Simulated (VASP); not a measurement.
# ScHg in VASP: single point with PBEsol

Aim: the single point of ScHg with PBEsol.

Everything below comes from runs of VASP 6.6.1. Logs are shortened: lines on timing, memory, paths and dates and some standing lists are left out, and cuts for length are marked.

## 1. The cell of the first run

The cell holds a slab with vacuum, 8 atoms: a = 3.480 Å, b = 3.480 Å, c = 32.180 Å, α = 90.00°, β = 90.00°, γ = 90.00°.

## 2. Single point, PBEsol

Input file INCAR:

```
PREC = Accurate
ENCUT = 400
EDIFF = 1E-6
ISMEAR = 0
SIGMA = 0.1
LREAL = F
LASPH = T
NELM = 120
ALGO = Normal
ISIF = 2
LWAVE = F
LCHARG = F
LDIPOL = T
IDIPOL = 3
DIPOL = 0.5 0.5 0.499
GGA = PS
NBANDS = 56
GGA_COMPAT = F
NELMDL = -8
```

Input file KPOINTS:

```
regular mesh
0
Gamma
  7 7 1
```

Input file POSCAR:

```
ScHg
1.0
    3.4800000000      0.0000000000      0.0000000000
    0.0000000000      3.4800000000      0.0000000000
    0.0000000000      0.0000000000     32.1799997336
Sc Hg
4 4
Direct
    0.5000000000      0.5000000000      0.3107520225
    0.5000000000      0.5000000000      0.4188937253
    0.5000000000      0.5000000000      0.5257760606
    0.5000000000      0.5000000000      0.6353475445
    0.0000000000      0.0000000000      0.3648228692
    0.0000000000      0.0000000000      0.4729645720
    0.0000000000      0.0000000000      0.5798281433
    0.0000000000      0.0000000000      0.6852108949
```

Potentials or basis: VASP PAW PBE potentials, release 64 (Sc_sv, Hg).

Command:

```
> cat potpaw_PBE.64/Sc_sv/POTCAR potpaw_PBE.64/Hg/POTCAR > POTCAR
> mpirun -np 1 vasp_std > vasp.out
```

OUTCAR:

```text
PREC = Accurate
   ENCUT = 400
   EDIFF = 1E-6
   ISMEAR = 0
   LREAL = F
   LASPH = T
   NELM = 120
   ISIF = 2
   GGA = PS
   NELMDL = -8

 ion  position               nearest neighbor table
   1  0.500  0.500  0.311-   5 3.01   5 3.01   5 3.01   5 3.01
   2  0.500  0.500  0.419-   6 3.01   6 3.01   6 3.01   6 3.01   5 3.01   5 3.01   5 3.01   5 3.01

   3  0.500  0.500  0.526-   6 2.99   6 2.99   6 2.99   6 2.99   7 3.01   7 3.01   7 3.01   7 3.01

   4  0.500  0.500  0.635-   8 2.94   8 2.94   8 2.94   8 2.94   7 3.04   7 3.04   7 3.04   7 3.04

   5  0.000  0.000  0.365-   1 3.01   1 3.01   1 3.01   1 3.01   2 3.01   2 3.01   2 3.01   2 3.01
                             6 3.48
   6  0.000  0.000  0.473-   3 2.99   3 2.99   3 2.99   3 2.99   2 3.01   2 3.01   2 3.01   2 3.01
                             7 3.44   5 3.48
   7  0.000  0.000  0.580-   3 3.01   3 3.01   3 3.01   3 3.01   4 3.04   4 3.04   4 3.04   4 3.04
                             8 3.39   6 3.44
   8  0.000  0.000  0.685-   4 2.94   4 2.94   4 2.94   4 2.94   7 3.39

  LATTYP: Found a simple tetragonal cell.
 ALAT       =     3.4800000000
 C/A-ratio  =     9.2471263602

  Lattice vectors:

 A1 = (   3.4800000000,   0.0000000000,   0.0000000000)
 A2 = (   0.0000000000,   3.4800000000,   0.0000000000)
 A3 = (   0.0000000000,   0.0000000000,  32.1799997336)

Analysis of symmetry for initial positions (statically):
=====================================================================
 Subroutine PRICEL returns:
 Original cell was already a primitive cell.

 Routine SETGRP: Setting up the symmetry group for a
 simple tetragonal supercell.

 Subroutine GETGRP returns: Found  8 space group operations
 (whereof  8 operations were pure point group operations)
 out of a pool of 16 trial point group operations.

The static configuration has the point symmetry C_4v.

Analysis of symmetry for dynamics (positions and initial velocities):
=====================================================================
 Subroutine PRICEL returns:
 Original cell was already a primitive cell.

 Routine SETGRP: Setting up the symmetry group for a
 simple tetragonal supercell.

 Subroutine GETGRP returns: Found  8 space group operations
 (whereof  8 operations were pure point group operations)
 out of a pool of 16 trial point group operations.

The dynamic configuration has the point symmetry C_4v.

 Subroutine INISYM returns: Found  8 space group operations
 (whereof  8 operations are pure point group operations),
 and found     1 'primitive' translations

----------------------------------------------------------------------------------------

                                     Primitive cell

  volume of cell :     389.7127

  direct lattice vectors                    reciprocal lattice vectors
     3.480000000  0.000000000  0.000000000     0.287356322  0.000000000  0.000000000
     0.000000000  3.480000000  0.000000000     0.000000000  0.287356322  0.000000000
     0.000000000  0.000000000 32.179999734     0.000000000  0.000000000  0.031075202

  length of vectors
     3.480000000  3.480000000 32.179999734     0.287356322  0.287356322  0.031075202

  position of ions in fractional coordinates (direct lattice)
     0.500000000  0.500000000  0.310752022
     0.500000000  0.500000000  0.418893725
     0.500000000  0.500000000  0.525776061
     0.500000000  0.500000000  0.635347545
     0.000000000  0.000000000  0.364822869
     0.000000000  0.000000000  0.472964572
     0.000000000  0.000000000  0.579828143
     0.000000000  0.000000000  0.685210895

  ion indices of the primitive-cell ions
   primitive index   ion index
                 1           1
                 2           2
                 3           3
                 4           4
                 5           5
                 6           6
                 7           7
                 8           8

----------------------------------------------------------------------------------------

 KPOINTS: regular mesh

Automatic generation of k-mesh.
 Grid dimensions read from file:
 generate k-points for:    7    7    1

 Generating k-lattice:

  Cartesian coordinates                     Fractional coordinates (reciprocal lattice)
     0.041050903  0.000000000  0.000000000     0.142857143  0.000000000  0.000000000
     0.000000000  0.041050903  0.000000000     0.000000000  0.142857143  0.000000000
     0.000000000  0.000000000  0.031075202     0.000000000  0.000000000  1.000000000

  Length of vectors
     0.041050903  0.041050903  0.031075202

  Shift w.r.t. Gamma in fractional coordinates (k-lattice)
     0.000000000  0.000000000  0.000000000

 Subroutine IBZKPT returns following result:
 ===========================================

 Found     10 irreducible k-points:

 Following reciprocal coordinates:
            Coordinates               Weight
  0.000000  0.000000  0.000000      1.000000
  0.142857  0.000000  0.000000      4.000000
  0.285714  0.000000  0.000000      4.000000
  0.428571  0.000000  0.000000      4.000000
  0.142857  0.142857  0.000000      4.000000
  0.285714  0.142857  0.000000      8.000000
  0.428571  0.142857  0.000000      8.000000
  0.285714  0.285714  0.000000      4.000000
  0.428571  0.285714  0.000000      8.000000
  0.428571  0.428571  0.000000      4.000000
   k-points           NKPTS =     10   k-points in BZ     NKDIM =     10   number of bands    NBANDS=     56
   number of dos      NEDOS =    301   number of ions     NIONS =      8
   total plane-waves  NPLWV = 120960
   dimension x,y,z NGX =    24 NGY =   24 NGZ =  210
   dimension x,y,z NGXF=    48 NGYF=   48 NGZF=  420
   ions per type =               4   4
   NGX,Y,Z   is equivalent  to a cutoff of  11.47, 11.47, 10.85 a.u.
   NGXF,Y,Z  is equivalent  to a cutoff of  22.93, 22.93, 21.70 a.u.
 SYSTEM =  unknown system
   PREC   = accura    normal or accurate (medium, high low for compatibility)
   ISTART =      0    job   : 0-new  1-cont  2-samecut
   ICHARG =      2    charge: 1-file 2-atom 10-const
   ISPIN  =      1    spin polarized calculation?
   LNONCOLLINEAR =      F non collinear calculations
   LSORBIT =      F    spin-orbit coupling
   LASPH  =      T    aspherical Exc in radial PAW
   ENCUT  =  400.0 eV  29.40 Ry    5.42 a.u.   5.67  5.67 52.48*2*pi/ulx,y,z
   NELM   =    120;   NELMIN=  2; NELMDL= -8     # of ELM steps
   EDIFF  = 0.1E-05   stopping-criterion for ELM
   LREAL  =      F    real-space projection
   EDIFFG = 0.1E-04   stopping-criterion for IOM
   NSW    =      0    number of steps for IOM
   IBRION =     -1    ionic relax: 0-MD 1-quasi-New 2-CG
   NFREE  =      0    steps in history (QN), initial steepest desc. (CG)
   ISIF   =      2    stress and relaxation
   ISYM   =      2    0-nonsym 1-usesym 2-fastsym
   POTIM  = 0.5000    time-step for ionic-motion
   TEBEG  =    0.0;   TEEND  =   0.0 temperature during run
   PSTRESS=    0.0 pullay stress
   NELECT =      92.0000    total number of electrons
   NUPDOWN=      -1.0000    fix difference up-down
   EMIN   =  10.00;   EMAX   =-10.00  energy-range for DOS
   EFERMI =   0.00;   METHOD = LEGACY
   ISMEAR =     0;   SIGMA  =   0.10  broadening in eV -4-tet -1-fermi 0-gaus
   EFERMI_NEDOS =   21; number of points for ismear=-14 and -15
   IALGO  =     38    algorithm
   IMIX   =      4    mixing-type and parameters
     AMIX     =   0.40;   BMIX     =  1.00
     AMIX_MAG =   1.60;   BMIX_MAG =  1.00
  volume/ion in A,a.u.               =      48.71       328.74
  Fermi-wavevector in a.u.,A,eV,Ry     =   1.011787  1.912001 13.928471  1.023714
  Thomas-Fermi vector in A             =   2.144858
   LORBIT       =      0    0 simple, 1 ext, 2 COOP (PROOUT), +10 PAW based schemes
   GGA     = PS    functional components
   LHFCALC =     F    Hartree Fock is set to
   AEXX    =    0.0000 exact exchange contribution
   IVDW    =     0    specifies the selected vdW correction
   LEPSILON=     F    determine dielectric tensor
   LRPA    =     F    only Hartree local field effects (RPA)
 non-spin polarized calculation
 Gauss-broadening in eV      SIGMA  =   0.10
  energy-cutoff  :      400.00
  volume of cell :      389.71
 maximum number of plane-waves:      7118
 NGX is ok and might be reduce to    24
   NGX = 11   NGY = 11   NGZ =105

 dipolmoment           0.000000      0.000000     -0.060413 electrons x Angstroem

 number of electron      91.9999979 magnetization

 dipolmoment           0.000000      0.000000      0.071056 electrons x Angstroem

 Free energy of the ion-electron system (eV)
  ---------------------------------------------------
  ext. energy  EPLUGINS =         0.00000000
  ---------------------------------------------------
  free energy    TOTEN  =       -30.82456438 eV

  energy without entropy =      -30.77476724  energy(sigma->0) =      -30.79966581

 E-fermi :  -0.2170     XC(G=0):  -5.4676

 val. band max:       -0.2211173467   @ k =   0.1429   0.0000   0.0000
 cond. band min:      -0.1572702939   @ k =   0.1429   0.1429   0.0000
 fundamental gap:      0.0638470528
 Fermi energy:        -0.2169611130

 k-point     1 :       0.0000    0.0000    0.0000
  band No.  band energies     occupation
      1     -50.5639      2.00000
      2     -50.1622      2.00000
      3     -50.1570      2.00000
      4     -50.1289      2.00000
      5     -29.3943      2.00000
      6     -29.1485      2.00000
[... 48 lines left out ...]
     55       1.4100      0.00000
     56       1.8953      0.00000

 k-point     2 :       0.1429    0.0000    0.0000
  band No.  band energies     occupation
      1     -50.5622      2.00000
      2     -50.1604      2.00000
      3     -50.1552      2.00000
      4     -50.1271      2.00000
      5     -29.3919      2.00000
      6     -29.1696      2.00000
[... 48 lines left out ...]
     55       1.3589      0.00000
     56       1.4564      0.00000
[... 411 lines left out ...]
     55       1.5421      0.00000
     56       1.6430      0.00000

 k-point    10 :       0.4286    0.4286    0.0000
  band No.  band energies     occupation
      1     -50.5474      2.00000
      2     -50.1446      2.00000
      3     -50.1394      2.00000
      4     -50.1114      2.00000
      5     -29.3728      2.00000
      6     -29.2421      2.00000
[... 48 lines left out ...]
     55       1.5786      0.00000
     56       2.0066      0.00000

------------------------ aborting loop because EDIFF is reached ----------------------------------------

 vacuum level on the upper side and lower side of the slab       (xc-potential included)         0.445        -0.685

  FORCE on cell =-STRESS in cart. coord.  units (eV):
  Direction    XX          YY          ZZ          XY          YZ          ZX
  --------------------------------------------------------------------------------------
  -------------------------------------------------------------------------------------
  Total       -2.9044867     -2.9044867     -0.8964630      0.0000000     -0.0000000      0.0000000
  in kB      -11.9408559    -11.9408559     -3.6855172      0.0000000     -0.0000000      0.0000000
  external PRESSURE =      -9.1890763 kB  Pullay stress =       0.0000000 kB

 VOLUME and BASIS-vectors are now :
 -----------------------------------------------------------------------------
  energy-cutoff  :      400.00
  volume of cell :      389.71
      direct lattice vectors                 reciprocal lattice vectors
     3.480000000  0.000000000  0.000000000     0.287356322  0.000000000  0.000000000
     0.000000000  3.480000000  0.000000000     0.000000000  0.287356322  0.000000000
     0.000000000  0.000000000 32.179999734     0.000000000  0.000000000  0.031075202

 POSITION                                       TOTAL-FORCE (eV/Angst)
 -----------------------------------------------------------------------------------
      1.74000      1.74000     10.00000        -0.000000      0.000000      0.473878
      1.74000      1.74000     13.48000        -0.000000     -0.000000      0.007696
      1.74000      1.74000     16.91947        -0.000000      0.000000      0.021105
      1.74000      1.74000     20.44548         0.000000      0.000000      0.008700
      0.00000      0.00000     11.74000        -0.000000     -0.000000     -0.420394
      0.00000      0.00000     15.22000        -0.000000     -0.000000     -0.101373
      0.00000      0.00000     18.65887        -0.000000     -0.000000     -0.032252
      0.00000      0.00000     22.05009        -0.000000     -0.000000      0.042641
 -----------------------------------------------------------------------------------
    total drift:                                0.000000     -0.000000      0.000072

  FREE ENERGIE OF THE ION-ELECTRON SYSTEM (eV)
  ---------------------------------------------------
  free  energy   TOTEN  =       -30.8245643825 eV

  energy  without entropy=      -30.7747672371  energy(sigma->0) =      -30.79966581

 vacuum level on the upper side and lower side of the slab         4.115         2.984
```

Wall time 6 min (1 thread of AMD EPYC 7R13 (Zen 3), shared host); peak memory 0.36 GiB.

Results:

- Free energy: -30.8246 eV
- Largest force: 0.474 eV/Å
- Band gap on the k mesh: zero (bands 46 and 47 overlap by 0.75 eV)

Forces on the atoms (eV/Å):
```
Sc   0.000  0.000  0.474
Sc   0.000  0.000  0.008
Sc   0.000  0.000  0.021
Sc   0.000  0.000  0.009
Hg   0.000  0.000 -0.420
Hg   0.000  0.000 -0.101
Hg   0.000  0.000 -0.032
Hg   0.000  0.000  0.043
```

Caveat: the PAW data sets were made with another functional, which shifts forces and pressure a little; spin-orbit coupling is left out, which moves the levels of the heavy elements.

The gap in the log of VASP goes by the Fermi energy; the results here count the filled bands.